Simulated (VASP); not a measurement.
# CaSe (P6_3/mmc) in VASP: notebook, part 2 of 2

VASP 6.6.1.

## 4. Single point, PBE-based screened hybrid with 10 % exact exchange

POSCAR reads:

```
CaSe
1.0
    5.0056779919      0.0000000000      0.0000000000
   -2.5028389960      4.3350443042      0.0000000000
    0.0000000000      0.0000000000      5.8755389764
Ca Se
2 2
Direct
    0.3333333333      0.6666666667      0.2500000000
    0.6666666667      0.3333333333      0.7500000000
    0.6666666667      0.3333333333      0.2500000000
    0.3333333333      0.6666666667      0.7500000000
```

INCAR.step1 reads:

```
  PREC = Accurate
  ENCUT = 520
  EDIFF = 1E-5
  ISMEAR = 0
  SIGMA = 0.01
  LREAL = False
  LASPH = True
  NELM = 80
  ALGO = Normal
  ISIF = 2
  LWAVE = True
  LCHARG = False
  NBANDS = 24
  GGA = PE
  KPAR = 2
```

INCAR.step2 reads:

```
  PREC = Accurate
  ENCUT = 520
  EDIFF = 1E-6
  ISMEAR = 0
  SIGMA = 0.01
  LREAL = False
  LASPH = True
  NELM = 80
  ALGO = Normal
  ISIF = 2
  LWAVE = False
  LCHARG = False
  GGA = PE
  LHFCALC = True
  AEXX = 0.1
  HFSCREEN = 0.5
  PRECFOCK = Normal
  NBANDS = 24
  ISTART = 1
  KPAR = 2
```

KPOINTS reads:

```
Automatic mesh
0
Gamma
  6 6 2
```

Potentials or basis: VASP PAW PBE potentials, release 64 (Ca_sv, Se).

On the command line:

```
> cat potpaw_PBE.64/Ca_sv/POTCAR potpaw_PBE.64/Se/POTCAR > POTCAR
> cp INCAR.step1 INCAR
> mpirun -np 2 vasp_std > vasp.out
> cp INCAR.step2 INCAR
> mpirun -np 2 vasp_std > vasp.out
```

OUTCAR:

```text
PREC = Accurate
   ENCUT = 520
   EDIFF = 1E-6
   ISMEAR = 0
   LREAL = False
   LASPH = True
   NELM = 80
   ISIF = 2
   GGA = PE
   LHFCALC = True
   AEXX = 0.1
   HFSCREEN = 0.5
   PRECFOCK = Normal
   ISTART = 1

 ion  position               nearest neighbor table
   1  0.333  0.667  0.250-   3 2.89   3 2.89   3 2.89   4 2.94   4 2.94
   2  0.667  0.333  0.750-   4 2.89   4 2.89   4 2.89   3 2.94   3 2.94
   3  0.667  0.333  0.250-   1 2.89   1 2.89   1 2.89   2 2.94   2 2.94
   4  0.333  0.667  0.750-   2 2.89   2 2.89   2 2.89   1 2.94   1 2.94

  LATTYP: Found a hexagonal cell.
 ALAT       =     5.0056779919
 C/A-ratio  =     1.1737748585

  Lattice vectors:

 A1 = (   5.0056779919,   0.0000000000,   0.0000000000)
 A2 = (  -2.5028389960,   4.3350443042,   0.0000000000)
 A3 = (   0.0000000000,   0.0000000000,   5.8755389764)

Analysis of symmetry for initial positions (statically):
=====================================================================
 Subroutine PRICEL returns:
 Original cell was already a primitive cell.

 Routine SETGRP: Setting up the symmetry group for a
 hexagonal supercell.

 Subroutine GETGRP returns: Found 24 space group operations
 (whereof 12 operations were pure point group operations)
 out of a pool of 24 trial point group operations.

The static configuration has the point symmetry D_3d.
 The point group associated with its full space group is D_6h.

Analysis of symmetry for dynamics (positions and initial velocities):
=====================================================================
 Subroutine PRICEL returns:
 Original cell was already a primitive cell.

 Routine SETGRP: Setting up the symmetry group for a
 hexagonal supercell.

 Subroutine GETGRP returns: Found 24 space group operations
 (whereof 12 operations were pure point group operations)
 out of a pool of 24 trial point group operations.

The dynamic configuration has the point symmetry D_3d.
 The point group associated with its full space group is D_6h.

 Subroutine INISYM returns: Found 24 space group operations
 (whereof 12 operations are pure point group operations),
 and found     1 'primitive' translations

----------------------------------------------------------------------------------------

                                     Primitive cell

  volume of cell :     127.4982

  direct lattice vectors                    reciprocal lattice vectors
     5.005677992  0.000000000  0.000000000     0.199773138  0.115339075  0.000000000
    -2.502838996  4.335044304  0.000000000     0.000000000  0.230678150  0.000000000
     0.000000000  0.000000000  5.875538976     0.000000000  0.000000000  0.170197152

  length of vectors
     5.005677992  5.005677992  5.875538976     0.230678150  0.230678150  0.170197152

  position of ions in fractional coordinates (direct lattice)
     0.333333333  0.666666667  0.250000000
     0.666666667  0.333333333  0.750000000
     0.666666667  0.333333333  0.250000000
     0.333333333  0.666666667  0.750000000

  ion indices of the primitive-cell ions
[... 42 lines left out ...]
  0.166667  0.000000  0.500000      6.000000
  0.333333  0.000000  0.500000      6.000000
  0.500000  0.000000  0.500000      3.000000
  0.166667  0.166667  0.500000      6.000000
  0.333333  0.166667  0.500000     12.000000
  0.333333  0.333333  0.500000      2.000000
   k-points           NKPTS =     14   k-points in BZ     NKDIM =     72   number of bands    NBANDS=     24
   number of dos      NEDOS =    301   number of ions     NIONS =      4
   total plane-waves  NPLWV =  76800
   dimension x,y,z NGX =    40 NGY =   40 NGZ =   48
   dimension x,y,z NGXF=    80 NGYF=   80 NGZF=   96
   ions per type =               2   2
   NGX,Y,Z   is equivalent  to a cutoff of  13.28, 13.28, 13.58 a.u.
   NGXF,Y,Z  is equivalent  to a cutoff of  26.57, 26.57, 27.16 a.u.
 SYSTEM =  unknown system
   PREC   = accura    normal or accurate (medium, high low for compatibility)
   ISTART =      1    job   : 0-new  1-cont  2-samecut
   ICHARG =      0    charge: 1-file 2-atom 10-const
   ISPIN  =      1    spin polarized calculation?
   LNONCOLLINEAR =      F non collinear calculations
   LSORBIT =      F    spin-orbit coupling
   LASPH  =      T    aspherical Exc in radial PAW
   ENCUT  =  520.0 eV  38.22 Ry    6.18 a.u.   9.31  9.31 10.92*2*pi/ulx,y,z
   NELM   =     80;   NELMIN=  2; NELMDL=  0     # of ELM steps
   EDIFF  = 0.1E-05   stopping-criterion for ELM
   LREAL  =      F    real-space projection
   EDIFFG = 0.1E-04   stopping-criterion for IOM
   NSW    =      0    number of steps for IOM
   IBRION =     -1    ionic relax: 0-MD 1-quasi-New 2-CG
   NFREE  =      0    steps in history (QN), initial steepest desc. (CG)
   ISIF   =      2    stress and relaxation
   ISYM   =      3    0-nonsym 1-usesym 2-fastsym
   POTIM  = 0.5000    time-step for ionic-motion
   TEBEG  =    0.0;   TEEND  =   0.0 temperature during run
   PSTRESS=    0.0 pullay stress
   NELECT =      32.0000    total number of electrons
   NUPDOWN=      -1.0000    fix difference up-down
   EMIN   =  10.00;   EMAX   =-10.00  energy-range for DOS
   EFERMI =   0.00;   METHOD = LEGACY
   ISMEAR =     0;   SIGMA  =   0.01  broadening in eV -4-tet -1-fermi 0-gaus
   EFERMI_NEDOS =   21; number of points for ismear=-14 and -15
   IALGO  =     38    algorithm
   IMIX   =      1    mixing-type and parameters
     AMIX     =   0.40;   BMIX     =  1.00
     AMIX_MAG =   1.60;   BMIX_MAG =  1.00
  volume/ion in A,a.u.               =      31.87       215.10
  Fermi-wavevector in a.u.,A,eV,Ry     =   1.032659  1.951442 14.509032  1.066384
  Thomas-Fermi vector in A             =   2.166867
   LORBIT       =      0    0 simple, 1 ext, 2 COOP (PROOUT), +10 PAW based schemes
   GGA     = PE    functional components
   LHFCALC =     T    Hartree Fock is set to
   PRECFOCK=normal    Normal, Fast or Accurate (Low or Medium for compatibility)
   ENCUT4O =  -1.0   cutoff for four orbital integrals eV
   NKREDX  =     1    reduce k-point grid by
   NKREDY  =     1    reduce k-point grid by
   NKREDZ  =     1    reduce k-point grid by
   AEXX    =    0.1000 exact exchange contribution
   HFSCREEN=    0.5000 screening length (either q_TF or 0.3 A-1)
   HFSCREENC=   0.5000 screening length for correlation (either q_TF or 0.3 A-1)
   ENCUTFOCK=  -1.0 apply spherical cutoff to Coloumb kernel
   IVDW    =     0    specifies the selected vdW correction
   LEPSILON=     F    determine dielectric tensor
   LRPA    =     F    only Hartree local field effects (RPA)
 non-spin polarized calculation
 Gauss-broadening in eV      SIGMA  =   0.01
  energy-cutoff  :      520.00
  volume of cell :      127.50
 maximum number of plane-waves:      3450
 NGX is ok and might be reduce to    40

 number of electron      32.0000003 magnetization

 Free energy of the ion-electron system (eV)
  ---------------------------------------------------
  ext. energy  EPLUGINS =         0.00000000
  ---------------------------------------------------
  free energy    TOTEN  =       -18.94509387 eV

  energy without entropy =      -18.94509387  energy(sigma->0) =      -18.94509387

 E-fermi :   1.1945     XC(G=0):  -7.6535

 val. band max:        1.0713864039   @ k =   0.0000   0.0000   0.0000
 cond. band min:       3.7142040331   @ k =   0.3333   0.3333   0.0000
 fundamental gap:      2.6428176292
 Fermi energy:         1.1944893030

 k-point     1 :       0.0000    0.0000    0.0000
  band No.  band energies     occupation
      1     -39.9161      2.00000
      2     -39.9075      2.00000
      3     -20.4077      2.00000
      4     -20.4077      2.00000
      5     -20.4075      2.00000
      6     -20.3784      2.00000
[... 367 lines left out ...]
     23       6.9884      0.00000
     24       6.9884      0.00000

------------------------ aborting loop because EDIFF is reached ----------------------------------------

  FORCE on cell =-STRESS in cart. coord.  units (eV):
  Direction    XX          YY          ZZ          XY          YZ          ZX
  --------------------------------------------------------------------------------------
  -------------------------------------------------------------------------------------
  Total        0.3859656      0.3859656      0.8023176     -0.0000000      0.0000000      0.0000000
  in kB        4.8501478      4.8501478     10.0821405     -0.0000000      0.0000000      0.0000000
  external PRESSURE =       6.5941454 kB  Pullay stress =       0.0000000 kB

 VOLUME and BASIS-vectors are now :
 -----------------------------------------------------------------------------
  energy-cutoff  :      520.00
  volume of cell :      127.50
      direct lattice vectors                 reciprocal lattice vectors
     5.005677992  0.000000000  0.000000000     0.199773138  0.115339075  0.000000000
    -2.502838996  4.335044304  0.000000000     0.000000000  0.230678150  0.000000000
     0.000000000  0.000000000  5.875538976     0.000000000  0.000000000  0.170197152

 POSITION                                       TOTAL-FORCE (eV/Angst)
 -----------------------------------------------------------------------------------
     -0.00000      2.89003      1.46888        -0.000000      0.000000      0.000000
      2.50284      1.44501      4.40665         0.000000     -0.000000     -0.000000
      2.50284      1.44501      1.46888         0.000000      0.000000      0.000000
     -0.00000      2.89003      4.40665         0.000000     -0.000000      0.000000
 -----------------------------------------------------------------------------------
    total drift:                               -0.000001     -0.000001     -0.000000

  FREE ENERGIE OF THE ION-ELECTRON SYSTEM (eV)
  ---------------------------------------------------
  free  energy   TOTEN  =       -18.9450938700 eV

  energy  without entropy=      -18.9450938700  energy(sigma->0) =      -18.94509387
```

Run time: 36 min. Hardware: 2 MPI ranks of Intel Xeon Platinum 8375C at 2.90GHz (Ice Lake), shared host; peak memory 0.4 GiB.

What came out:

* Free energy: -18.9451 eV
* Pressure: 0.7 GPa
* Band gap on the k mesh: 2.64 eV (least direct gap 2.73 eV)

Stress tensor (GPa, compression positive):
```
0.49 0.00 0.00
0.00 0.49 0.00
0.00 0.00 1.01
```

Levels at points of the mesh, in eV from the valence-band top:
```tsv
k point	band 14	band 15	band 16	band 17	band 18	band 19
(0.00, 0.00, 0.00)	-1.06	-1.06	0.00	2.73	3.80	3.80
(0.50, 0.00, 0.00)	-1.47	-1.02	-0.51	3.26	3.47	3.93
(0.00, 0.00, 0.50)	-1.41	-1.41	-1.41	3.95	3.95	5.27
(0.50, 0.00, 0.50)	-1.24	-1.06	-1.06	3.80	3.80	4.95
```

Caveat: the k points lie up to 0.53 Å⁻¹ apart; the PAW data sets were made with another functional, which shifts forces and pressure a little. A k mesh can miss the band edges.

## 5. The runs side by side

```csv
level,share of exact exchange,screening parameter,gap on the mesh (eV),pressure (GPa)
HSE06,0.25,0.2079 1/Å,3.42,0.4
PBE-based screened hybrid with 15 % exact exchange,0.15,0.2078 1/Å,3.04,0.5
PBE-based screened hybrid with 10 % exact exchange,0.1,0.5 1/Å,2.64,0.7
```

Alike in all rows: task single point; potentials or basis VASP PAW PBE potentials, release 64 (Ca_sv, Se); no spin polarisation; cell as given; k mesh 6 × 6 × 2; cutoff (eV) 520; smearing gaussian 0.01 eV.

Caveats: all runs use coarse meshes; the PAW data sets were made with another functional, which shifts forces and pressure a little.

Total energies depend on the potentials used, so only differences within one code and one set of settings carry meaning.
